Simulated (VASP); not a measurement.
# S (I4_1/amd) in VASP: a series of runs

Runs on S. Level: PBE. Tasks: relaxation of cell and atoms.

All numbers are computed with VASP 6.6.1; they aren't measurements. Logs are shortened: lines on timing, memory, paths and dates and some standing lists are left out, and cuts for length are marked.

**1. The cell of the first run**

It takes space group I4_1/amd (No. 141, tetragonal). Conventional cell: a = 4.348 Å, b = 4.348 Å, c = 2.391 Å, α = 90.00°, β = 90.00°, γ = 90.00°. Within 3.0 Å of S (site symmetry -4m2) lie 10 S at 2.25 to 2.82 Å.

**2. Relaxation of cell and atoms, PBE, target pressure 58 GPa, at which the enthalpy is minimised**

INCAR reads:

```
  PREC = Accurate
  ENCUT = 600
  EDIFF = 1E-7
  ISMEAR = -1
  SIGMA = 0.08
  LREAL = F
  LASPH = T
  NELM = 80
  ALGO = Normal
  ISIF = 3
  LWAVE = F
  LCHARG = F
  GGA = PE
  IBRION = 2
  NSW = 60
  EDIFFG = -0.005
  PSTRESS = 580.0
```

KPOINTS reads:

```
Automatic mesh
0
Gamma
  18 18 18
```

POSCAR reads:

```
S
1.0
   -2.1738923136      2.1738923136      1.1956407725
    2.1738923136     -2.1738923136      1.1956407725
    2.1738923136      2.1738923136     -1.1956407725
S
2
Direct
   -0.3750000000     -0.1250000000     -0.2500000000
    0.3750000000      0.1250000000      0.2500000000
```

Potentials or basis: VASP PAW PBE potentials, release 64 (S).

Command:

```bash
$ cat potpaw_PBE.64/S/POTCAR > POTCAR
$ mpirun -np 1 vasp_std > vasp.out
```

OUTCAR:

```text
PREC = Accurate
   ENCUT = 600
   EDIFF = 1E-7
   ISMEAR = -1
   LREAL = F
   LASPH = T
   NELM = 80
   ISIF = 3
   GGA = PE
   IBRION = 2
   NSW = 60
   EDIFFG = -0.005
   PSTRESS = 580.0

 ion  position               nearest neighbor table
   1  0.625  0.875  0.750-   2 2.25   2 2.25   2 2.25   2 2.25
   2  0.375  0.125  0.250-   1 2.25   1 2.25   1 2.25   1 2.25

  LATTYP: Found a body centered tetragonal cell.
 ALAT       =     4.3477846272
 C/A-ratio  =     0.5500000000

  Lattice vectors:

 A1 = (  -2.1738923136,   2.1738923136,   1.1956407725)
 A2 = (   2.1738923136,  -2.1738923136,   1.1956407725)
 A3 = (   2.1738923136,   2.1738923136,  -1.1956407725)

Analysis of symmetry for initial positions (statically):
=====================================================================
 Subroutine PRICEL returns:
 Original cell was already a primitive cell.

 Routine SETGRP: Setting up the symmetry group for a
 body centered tetragonal supercell.

 Subroutine GETGRP returns: Found 16 space group operations
 (whereof  4 operations were pure point group operations)
 out of a pool of 16 trial point group operations.

The static configuration has the point symmetry C_2h.
 The point group associated with its full space group is D_4h.

Analysis of symmetry for dynamics (positions and initial velocities):
=====================================================================
 Subroutine PRICEL returns:
 Original cell was already a primitive cell.

 Routine SETGRP: Setting up the symmetry group for a
 body centered tetragonal supercell.

 Subroutine GETGRP returns: Found 16 space group operations
 (whereof  4 operations were pure point group operations)
 out of a pool of 16 trial point group operations.

The dynamic configuration has the point symmetry C_2h.
 The point group associated with its full space group is D_4h.

 Subroutine INISYM returns: Found 16 space group operations
 (whereof  4 operations are pure point group operations),
 and found     1 'primitive' translations

----------------------------------------------------------------------------------------

                                     Primitive cell

  volume of cell :      22.6015

  direct lattice vectors                    reciprocal lattice vectors
    -2.173892314  2.173892314  1.195640773     0.000000000  0.230002193  0.418185806
     2.173892314 -2.173892314  1.195640773     0.230002193  0.000000000  0.418185806
     2.173892314  2.173892314 -1.195640773     0.230002193  0.230002193  0.000000000

  length of vectors
     3.298662220  3.298662220  3.298662220     0.477263425  0.477263425  0.325272221

  position of ions in fractional coordinates (direct lattice)
     0.625000000  0.875000000  0.750000000
     0.375000000  0.125000000  0.250000000

  ion indices of the primitive-cell ions
   primitive index   ion index
                 1           1
                 2           2

----------------------------------------------------------------------------------------

 KPOINTS: Automatic mesh

Automatic generation of k-mesh.
 Grid dimensions read from file:
 generate k-points for:   18   18   18

 Generating k-lattice:

  Cartesian coordinates                     Fractional coordinates (reciprocal lattice)
     0.000000000  0.012777900  0.023232545     0.055555556  0.000000000  0.000000000
     0.012777900  0.000000000  0.023232545     0.000000000  0.055555556  0.000000000
     0.012777900  0.012777900  0.000000000     0.000000000  0.000000000  0.055555556

  Length of vectors
     0.026514635  0.026514635  0.018070679

  Shift w.r.t. Gamma in fractional coordinates (k-lattice)
     0.000000000  0.000000000  0.000000000

 Subroutine IBZKPT returns following result:
 ===========================================

 Found    480 irreducible k-points:

 Following reciprocal coordinates:
            Coordinates               Weight
  0.000000  0.000000  0.000000      1.000000
  0.055556 -0.000000  0.000000      8.000000
  0.111111 -0.000000  0.000000      8.000000
  0.166667  0.000000  0.000000      8.000000
  0.222222 -0.000000  0.000000      8.000000
  0.277778 -0.000000  0.000000      8.000000
[... 16 lines left out ...]
 -0.277778  0.055556 -0.000000     16.000000
 -0.222222  0.055556 -0.000000     16.000000
 [... further k-points ...]
   k-points           NKPTS =    480   k-points in BZ     NKDIM =    480   number of bands    NBANDS=     10
   number of dos      NEDOS =    301   number of ions     NIONS =      2
   total plane-waves  NPLWV =  21952
   dimension x,y,z NGX =    28 NGY =   28 NGZ =   28
   dimension x,y,z NGXF=    56 NGYF=   56 NGZF=   56
   ions per type =               2
   NGX,Y,Z   is equivalent  to a cutoff of  14.11, 14.11, 14.11 a.u.
   NGXF,Y,Z  is equivalent  to a cutoff of  28.22, 28.22, 28.22 a.u.
 SYSTEM =  unknown system
   PREC   = accura    normal or accurate (medium, high low for compatibility)
   ISTART =      0    job   : 0-new  1-cont  2-samecut
   ICHARG =      2    charge: 1-file 2-atom 10-const
   ISPIN  =      1    spin polarized calculation?
   LNONCOLLINEAR =      F non collinear calculations
   LSORBIT =      F    spin-orbit coupling
   LASPH  =      T    aspherical Exc in radial PAW
   ENCUT  =  600.0 eV  44.10 Ry    6.64 a.u.   6.59  6.59  6.59*2*pi/ulx,y,z
   NELM   =     80;   NELMIN=  2; NELMDL= -5     # of ELM steps
   EDIFF  = 0.1E-06   stopping-criterion for ELM
   LREAL  =      F    real-space projection
   EDIFFG = -.5E-02   stopping-criterion for IOM
   NSW    =     60    number of steps for IOM
   IBRION =      2    ionic relax: 0-MD 1-quasi-New 2-CG
   NFREE  =      1    steps in history (QN), initial steepest desc. (CG)
   ISIF   =      3    stress and relaxation
   ISYM   =      2    0-nonsym 1-usesym 2-fastsym
   POTIM  = 0.5000    time-step for ionic-motion
   TEBEG  =    0.0;   TEEND  =   0.0 temperature during run
   PSTRESS=  580.0 pullay stress
   NELECT =      12.0000    total number of electrons
   NUPDOWN=      -1.0000    fix difference up-down
   EMIN   =  10.00;   EMAX   =-10.00  energy-range for DOS
   EFERMI =   0.00;   METHOD = LEGACY
   ISMEAR =    -1;   SIGMA  =   0.08  broadening in eV -4-tet -1-fermi 0-gaus
   EFERMI_NEDOS =   21; number of points for ismear=-14 and -15
   IALGO  =     38    algorithm
   IMIX   =      4    mixing-type and parameters
     AMIX     =   0.40;   BMIX     =  1.00
     AMIX_MAG =   1.60;   BMIX_MAG =  1.00
  volume/ion in A,a.u.               =      11.30        76.26
  Fermi-wavevector in a.u.,A,eV,Ry     =   1.325632  2.505081 23.909522  1.757300
  Thomas-Fermi vector in A             =   2.455079
   LORBIT       =      0    0 simple, 1 ext, 2 COOP (PROOUT), +10 PAW based schemes
   GGA     = PE    functional components
   LHFCALC =     F    Hartree Fock is set to
   AEXX    =    0.0000 exact exchange contribution
   IVDW    =     0    specifies the selected vdW correction
   LEPSILON=     F    determine dielectric tensor
   LRPA    =     F    only Hartree local field effects (RPA)
 conjugate gradient relaxation of ions
 non-spin polarized calculation
  energy-cutoff  :      600.00
  volume of cell :       22.60
 maximum number of plane-waves:       777
   NGX = 13   NGY = 13   NGZ = 13

--------------------------------------- Ionic step        1  -------------------------------------------

 number of electron      12.0000002 magnetization

 Free energy of the ion-electron system (eV)
  ---------------------------------------------------
  ext. energy  EPLUGINS =         0.00000000
  ---------------------------------------------------
  free energy    TOTEN  =        -4.47844299 eV

  energy without entropy =       -4.45832343  energy(sigma->0) =       -4.46838321

------------------------ aborting loop because EDIFF is reached ----------------------------------------

  FORCE on cell =-STRESS in cart. coord.  units (eV):
  Direction    XX          YY          ZZ          XY          YZ          ZX
  --------------------------------------------------------------------------------------
  -------------------------------------------------------------------------------------
  Total        9.7842126      9.7842126      8.7297586     -0.0000000      0.0000000      0.0000000
  in kB      693.5850150    693.5850150    618.8366924     -0.0000000      0.0000000      0.0000000
  external PRESSURE =      88.6689075 kB  Pullay stress =     580.0000000 kB
[... 93 lines left out ...]
  FREE ENERGIE OF THE ION-ELECTRON SYSTEM (eV)
  ---------------------------------------------------
  free  energy   TOTEN  =        -4.8707688394 eV

  energy  without entropy=       -4.8476319903  energy(sigma->0) =       -4.85920041

  enthalpy is  TOTEN    =         3.6730297196 eV   P V=        8.5437985590

[... ionic steps 4 to 10 ...]

--------------------------------------- Ionic step       11  -------------------------------------------

 number of electron      12.0000001 magnetization

------------------------ aborting loop because EDIFF is reached ----------------------------------------

  FORCE on cell =-STRESS in cart. coord.  units (eV):
  Direction    XX          YY          ZZ          XY          YZ          ZX
  --------------------------------------------------------------------------------------
  -------------------------------------------------------------------------------------
  Total        8.4728449      8.4728449      8.5547678     -0.0000000      0.0000000     -0.0000000
  in kB      578.0138826    578.0138826    583.6026322     -0.0000000      0.0000000     -0.0000000
  external PRESSURE =      -0.1232009 kB  Pullay stress =     580.0000000 kB
[... 61 lines left out ...]
  enthalpy is  TOTEN    =         3.6190229477 eV   P V=        8.4992615101

--------------------------------------- Ionic step       13  -------------------------------------------

 number of electron      12.0000001 magnetization

 Free energy of the ion-electron system (eV)
  ---------------------------------------------------
  ext. energy  EPLUGINS =         0.00000000
  ---------------------------------------------------
  free energy    TOTEN  =        -4.87960260 eV

  energy without entropy =       -4.85786984  energy(sigma->0) =       -4.86873622

 E-fermi :  13.1951     XC(G=0): -12.5144

 val. band max:       13.1928911824   @ k =  -0.0556   0.4444   0.0556
 cond. band min:      13.1990046538   @ k =   0.3333   0.1111   0.1111
 fundamental gap:      0.0061134714
 Fermi energy:        13.1951381204

 k-point     1 :       0.0000    0.0000    0.0000
  band No.  band energies     occupation
      1      -8.1570      2.00000
      2       1.4073      2.00000
      3       4.8999      2.00000
      4       4.8999      2.00000
      5      13.0298      1.77519
      6      15.4874      0.00000
      7      15.4874      0.00000
      8      17.7389      0.00000
      9      18.3528      0.00000
     10      20.4674      0.00000
[... 287 lines left out ...]
 k-point    24 :      -0.2222    0.0556   -0.0000
  band No.  band energies     occupation
      1      -7.0968      2.00000
      2       0.7030      2.00000
      3       4.9626      2.00000
      4       7.2688      2.00000
      5      12.3512      1.99995
      6      13.3524      0.24560
      7      14.4496      0.00000
      8      15.0712      0.00000
      9      15.6983      0.00000
     10      21.4015      0.00000

 [... further k-points ...]

------------------------ aborting loop because EDIFF is reached ----------------------------------------

  FORCE on cell =-STRESS in cart. coord.  units (eV):
  Direction    XX          YY          ZZ          XY          YZ          ZX
  --------------------------------------------------------------------------------------
  -------------------------------------------------------------------------------------
  Total        8.5035133      8.5035133      8.5046635      0.0000000     -0.0000000      0.0000000
  in kB      580.3337316    580.3337316    580.4122226      0.0000000     -0.0000000      0.0000000
  external PRESSURE =       0.3598953 kB  Pullay stress =     580.0000000 kB
[... 17 lines left out ...]
  FREE ENERGIE OF THE ION-ELECTRON SYSTEM (eV)
  ---------------------------------------------------
  free  energy   TOTEN  =        -4.8796025967 eV

  energy  without entropy=       -4.8578698391  energy(sigma->0) =       -4.86873622

  enthalpy is  TOTEN    =         3.6190206496 eV   P V=        8.4986232463

 reached required accuracy - stopping structural energy minimisation
```

It took 7.1 min on 1 thread of Intel Xeon 6975P-C (Granite Rapids), shared host; peak memory 0.26 GiB.

Results:

```yaml
Free_energy: -4.8796 eV
Relaxed_volume: 11.74 Å³/atom
Relaxed_cell: a = 3.403 Å, b = 3.403 Å, c = 3.403 Å, α = 96.47°, β = 96.47°, γ = 140.76°
Space_group_after_relaxing_to_0.1_Å: I4_1/amd (No. 141)
Energy_change_on_relaxing_the_run_minimises_the_enthalpy: -200.6 meV/atom
Ionic_steps: 13
Pressure_after_relaxing: 58.0 GPa
Band_gap_on_the_k_mesh: zero (bands 6 and 7 overlap by 7.08 eV)
```

Step by step:
```tsv
step	energy change (eV)	largest force (eV/Å)	pressure (GPa)	volume (Å³)
1	0.0000	0.0000	66.87	22.60
2	-0.7575	0.0000	46.43	24.70
3	-0.3923	0.0000	56.32	23.60
4	-0.4471	0.0000	55.79	23.67
5	-0.4829	0.0000	57.63	23.76
6	-0.4914	0.0000	55.88	23.74
7	-0.4826	0.0000	55.58	23.71
8	-0.4890	0.0000	55.65	23.72
9	-0.2451	0.0000	62.34	23.06
10	-0.4061	0.0000	57.93	23.49
11	-0.4044	0.0000	57.99	23.49
12	-0.4018	0.0000	58.03	23.48
13	-0.4012	0.0000	58.04	23.48
```

Final structure:
```
CELL_PARAMETERS angstrom
-2.26635 2.26635 1.14266
2.26635 -2.26635 1.14266
2.26635 2.26635 -1.14266
ATOMIC_POSITIONS crystal
S 0.62500 0.87500 0.75000
S 0.37500 0.12500 0.25000
```

Levels at points of the mesh, in eV from the Fermi level:
| k point | band 3 | band 4 | band 5 | band 6 | band 7 | band 8 | band 9 | band 10 |
| --- | --- | --- | --- | --- | --- | --- | --- | --- |
| (0.00, 0.00, 0.00) | -8.30 | -8.30 | -0.17 | 2.29 | 2.29 | 4.54 | 5.16 | 7.27 |
| (0.50, 0.00, 0.00) | -8.70 | -8.04 | -6.32 | -1.35 | -1.28 | 0.42 | 5.46 | 8.12 |
| (0.50, 0.50, 0.00) | -5.19 | -5.19 | -3.72 | -3.72 | 4.86 | 4.86 | 9.48 | 9.48 |
| (0.50, 0.50, 0.50) | -11.91 | -11.91 | 3.60 | 3.60 | 4.99 | 4.99 | 10.72 | 10.72 |

Caveat: the cell is relaxed towards a set pressure, so the run minimises the enthalpy, not the energy.

**3. Relaxation of cell and atoms, PBE, target pressure 58 GPa, at which the enthalpy is minimised**

This run uses another cell than the first one, of 11.76 Å³/atom.

INCAR reads:

```
ALGO = Normal
EDIFF = 1E-6
EDIFFG = -0.005
ENCUT = 600
GGA = PE
IBRION = 2
ISIF = 3
ISMEAR = -1
LASPH = True
LCHARG = False
LREAL = False
LWAVE = False
NELM = 100
NSW = 32
PREC = Accurate
PSTRESS = 580.0
SIGMA = 0.08
```

KPOINTS reads:

```
k-points
0
Gamma
  18 18 18
```

POSCAR reads:

```
S
1.0
   -2.2669196476      2.2669196476      1.1439375784
    2.2669196476     -2.2669196476      1.1439375784
    2.2669196476      2.2669196476     -1.1439375784
S
2
Direct
   -0.3750000000     -0.1250000000     -0.2500000000
    0.3750000000      0.1250000000      0.2500000000
```

Potentials or basis: VASP PAW PBE potentials, release 64 (S).

Command:

```bash
$ cat potpaw_PBE.64/S/POTCAR > POTCAR
$ mpirun -np 1 vasp_std > vasp.out
```

OUTCAR:

```text
EDIFF = 1E-6
   EDIFFG = -0.005
   ENCUT = 600
   GGA = PE
   IBRION = 2
   ISIF = 3
   ISMEAR = -1
   LASPH = True
   LREAL = False
   NELM = 100
   NSW = 32
   PREC = Accurate
   PSTRESS = 580.0

 ion  position               nearest neighbor table
   1  0.625  0.875  0.750-   2 2.34   2 2.34   2 2.34   2 2.34
   2  0.375  0.125  0.250-   1 2.34   1 2.34   1 2.34   1 2.34

  LATTYP: Found a body centered tetragonal cell.
 ALAT       =     4.5338392952
 C/A-ratio  =     0.5046220229

  Lattice vectors:

 A1 = (  -2.2669196476,   2.2669196476,   1.1439375784)
 A2 = (   2.2669196476,  -2.2669196476,   1.1439375784)
[... 263 lines left out ...]

 E-fermi :  13.1940     XC(G=0): -12.5142

 val. band max:       13.1889279411   @ k =  -0.0556   0.4444   0.0556
 cond. band min:      13.1973135708   @ k =   0.3333   0.1111   0.1111
 fundamental gap:      0.0083856297
 Fermi energy:        13.1940119206

 k-point     1 :       0.0000    0.0000    0.0000
  band No.  band energies     occupation
      1      -8.1569      2.00000
      2       1.4136      2.00000
      3       4.9011      2.00000
      4       4.9011      2.00000
      5      13.0302      1.77140
      6      15.4911      0.00000
      7      15.4911      0.00000
      8      17.7283      0.00000
      9      18.3398      0.00000
     10      20.4680      0.00000
[... 287 lines left out ...]
 k-point    24 :      -0.2222    0.0556    0.0000
  band No.  band energies     occupation
      1      -7.0971      2.00000
      2       0.7068      2.00000
      3       4.9628      2.00000
      4       7.2710      2.00000
      5      12.3476      1.99995
      6      13.3481      0.25427
      7      14.4456      0.00000
      8      15.0708      0.00000
      9      15.7001      0.00000
     10      21.3989      0.00000

 [... further k-points ...]

------------------------ aborting loop because EDIFF is reached ----------------------------------------

  FORCE on cell =-STRESS in cart. coord.  units (eV):
  Direction    XX          YY          ZZ          XY          YZ          ZX
  --------------------------------------------------------------------------------------
  -------------------------------------------------------------------------------------
  Total        8.5088113      8.5088113      8.4898260      0.0000000     -0.0000000     -0.0000000
  in kB      580.6540166    580.6540166    579.3584284      0.0000000     -0.0000000     -0.0000000
  external PRESSURE =       0.2221538 kB  Pullay stress =     580.0000000 kB
[... 21 lines left out ...]
  energy  without entropy=       -4.8587952367  energy(sigma->0) =       -4.86964038

  enthalpy is  TOTEN    =         3.6187419398 eV   P V=        8.4992274598

 reached required accuracy - stopping structural energy minimisation
```

CONTCAR:

```text
S
   1.00000000000000
    -2.2660547617043441    2.2660547617043441    1.1430395247064580
     2.2660547617043441   -2.2660547617043441    1.1430395247064580
     2.2660547617043441    2.2660547617043441   -1.1430395247064580
  S
     2
Direct
     0.6250000000000000    0.8750000000000000    0.7500000000000000
     0.3750000000000000    0.1250000000000000    0.2500000000000000

  0.00000000E+00  0.00000000E+00  0.00000000E+00
  0.00000000E+00  0.00000000E+00  0.00000000E+00
```

It took 86 s on 1 thread of Intel Xeon 6975P-C (Granite Rapids), shared host; peak memory 0.24 GiB.

What came out:

```
Free energy                                                : -4.8805 eV
Relaxed volume                                             : 11.74 Å³/atom
Relaxed cell                                               : a = 3.402 Å, b = 3.402 Å, c = 3.402 Å, α = 96.48°, β = 96.48°, γ = 140.74°
Space group after relaxing (to 0.1 Å)                      : I4_1/amd (No. 141)
Energy change on relaxing (the run minimises the enthalpy) : +6.6 meV/atom
Ionic steps                                                : 3
Pressure after relaxing                                    : 58.0 GPa
Band gap on the k mesh                                     : zero (bands 6 and 7 overlap by 7.08 eV)
```

Stress tensor (GPa, compression positive):
```
58.07  0.00  0.00
 0.00 58.07  0.00
 0.00  0.00 57.94
```

Step by step:
| step | energy change (eV) | largest force (eV/Å) | pressure (GPa) | volume (Å³) |
| --- | --- | --- | --- | --- |
| 1 | 0.0000 | 0.0000 | 57.66 | 23.51 |
| 2 | 0.0309 | 0.0000 | 58.51 | 23.43 |
| 3 | 0.0131 | 0.0000 | 58.02 | 23.48 |

Final structure:
```yaml
crystal:
  lattice:
    - [-2.26605, 2.26605, 1.14304]
    - [2.26605, -2.26605, 1.14304]
    - [2.26605, 2.26605, -1.14304]
  atoms:
    - { symbol: S, position: [0.62500, 0.87500, 0.75000] }
    - { symbol: S, position: [0.37500, 0.12500, 0.25000] }
```

Levels at points of the mesh, in eV from the Fermi level:
| k point | band 4 | band 5 | band 6 | band 7 | band 8 | band 9 |
| --- | --- | --- | --- | --- | --- | --- |
| (0.00, 0.00, 0.00) | -8.29 | -0.16 | 2.30 | 2.30 | 4.53 | 5.15 |
| (0.50, 0.00, 0.00) | -8.04 | -6.32 | -1.36 | -1.28 | 0.42 | 5.47 |
| (0.50, 0.50, 0.00) | -5.19 | -3.72 | -3.72 | 4.84 | 4.84 | 9.47 |
| (0.50, 0.50, 0.50) | -11.91 | 3.59 | 3.59 | 5.00 | 5.00 | 10.72 |

Caveat: the cell is relaxed towards a set pressure, so the run minimises the enthalpy, not the energy.
